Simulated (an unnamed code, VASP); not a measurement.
# Two plane-wave programs on Fe

```xyz
1
Lattice="-1.3796 1.3796 1.3796 1.3796 -1.3796 1.3796 1.3796 1.3796 -1.3796" Properties=species:S:1:pos:R:3 pbc="T T T"
Fe    0.0000    0.0000    0.0000
```

Alike in both runs: task relaxation of cell and atoms; functional PBE; k mesh 22 × 22 × 22; occupations gaussian, width 0.1 eV; no spin polarisation.

```csv
,VASP,unnamed code
version,VASP 6.6.1,unnamed code
potentials or method,"VASP PAW PBE potentials, release 64 (Fe)","scalar-relativistic, plane waves, PAW"
plane-wave cutoff (eV),600,420
valence electrons in the cell,8,16
```

|  | VASP | unnamed code | unnamed code less VASP |
| --- | --- | --- | --- |
| gap on the k mesh at the Fermi level, each at its own relaxed structure (eV) | none | none | - |
| relaxed volume (Å³/atom) | 10.47 | 10.49 | +0.027 |
| relaxed length of the cell vector where the two differ most in proportion (Å) | 2.387 | 2.389 | +0.0021 |

A gap of «none» marks a metal or a gap that the smearing closes. VASP's potentials hold 8 valence electrons a cell and the unnamed code's 16, so a difference there can come from the potentials and not from the codes.

Run times:

- unnamed code: 16 s of wall time on 1 thread of an Intel Xeon at 2.7 GHz, started by `dft run input.yaml --threads 1 --pin off --max-ram 3072MiB --backend cpu --events-out ev --progress --plain --runs-dir out`.

Each time is that of a single run on a host shared with other jobs, which can slow it. The unnamed code's time covers its whole relaxation, of 4 steps. The unnamed code was a development build. These times show the scale of the cost.
